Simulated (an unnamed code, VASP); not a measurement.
# Ni in VASP and in the unnamed code

The input INCAR:

```
PREC     = Accurate       # precision mode
ENCUT    = 520            # plane-wave cutoff, eV
EDIFF    = 1E-6           # SCF threshold, eV
ISMEAR   = -1             # smearing method
SIGMA    = 0.05           # smearing width, eV
LREAL    = False          # projectors in reciprocal space
LASPH    = True           # aspherical terms in the spheres
NELM     = 150            # most SCF steps
ALGO     = Normal         # electronic algorithm
ISIF     = 2              # what is computed and relaxed
LWAVE    = False          # write WAVECAR
LCHARG   = False          # write CHGCAR
ISPIN    = 2              # spin polarisation
MAGMOM   = 1 1 1 1 1 1 1  # initial moments
LORBIT   = 11             # projections on sites
LMAXMIX  = 4              # l up to which the mixer works
LDIPOL   = True         
IDIPOL   = 3            
DIPOL    = 0.5 0.5 0.500
GGA      = PE             # functional
NBANDS   = 48             # bands
```

KPOINTS

```
regular mesh
0
Gamma
  19 19 1
```

Contents of POSCAR:

```
Ni
1.0
    2.4880369114      0.0000000000      0.0000000000
   -1.2440184557      2.1547031708      0.0000000000
    0.0000000000      0.0000000000     21.1289000000
Ni
7
Direct
    0.0000000000      0.0000000000      0.2129780684
    0.3333333333      0.6666666667      0.3077923519
    0.6666666667      0.3333333333      0.4037577573
    0.0000000000      0.0000000000      0.4999998191
    0.3333333333      0.6666666667      0.5962419848
    0.6666666667      0.3333333333      0.6922075663
    0.0000000000      0.0000000000      0.7870219316
```

Input for the unnamed code:

```yaml
crystal:
  lattice:
    - [2.4880369114, 0.0, 0.0]
    - [-1.2440184557, 2.1547031708, 0.0]
    - [0.0, 0.0, 21.1289]
  atoms:
    - { symbol: Ni, position: [0.0, 0.0, 0.2129780684], spin: 1.0 }
    - { symbol: Ni, position: [0.3333333333, 0.6666666667, 0.3077923519], spin: 1.0 }
    - { symbol: Ni, position: [0.6666666667, 0.3333333333, 0.4037577573], spin: 1.0 }
    - { symbol: Ni, position: [0.0, 0.0, 0.4999998191], spin: 1.0 }
    - { symbol: Ni, position: [0.3333333333, 0.6666666667, 0.5962419848], spin: 1.0 }
    - { symbol: Ni, position: [0.6666666667, 0.3333333333, 0.6922075663], spin: 1.0 }
    - { symbol: Ni, position: [0.0, 0.0, 0.7870219316], spin: 1.0 }
magnetization:
  spin_polarized: true
kpoints:
  mp_grid: { grid: [19, 19, 1] }
scf:
  occupations: { method: fermi_dirac, width: 0.05 }
hamiltonian:
  xc: pbe
  pseudopotentials: { kind: all_electron, lapw: { basis_error: 0.001 } }
output:
  forces: true
  stress: true
  eigenvalues: true
efield:
  axis: 3
  amplitude: 0
  dipole_correction: true
```

Alike in both runs: task single point; functional PBE; k mesh 19 × 19 × 1; occupations fermi-dirac, width 0.05 eV; collinear spin.

```csv
,VASP,unnamed code
version,VASP 6.6.1,unnamed code
potentials or method,"VASP PAW PBE potentials, release 64 (Ni), cutoff 520 eV","all-electron LAPW, scalar-relativistic"
```

```csv
,VASP,unnamed code,unnamed code less VASP
net moment per atom (μB),0.64,0.66,+0.021
size of the moment on the site where the two differ most (μB),0.67,0.71,+0.036
```

Site moments also hang on the region over which each program counts them. The unnamed code ran all-electron here, and VASP with PAW potentials. The unnamed code's warnings: vacuum density over bound.

Time and hardware:

- unnamed code: 5.8 min of wall time on 4 threads of an Arm Neoverse V2, started by `dft run input.yaml --threads 4 --pin off --max-ram 12288MiB --backend cpu --events-out ev --progress --plain --runs-dir out`.

Each time is that of a single run on a shared host, so it is rough. A run may also have computed things that aren't shown. The unnamed code was a development build.
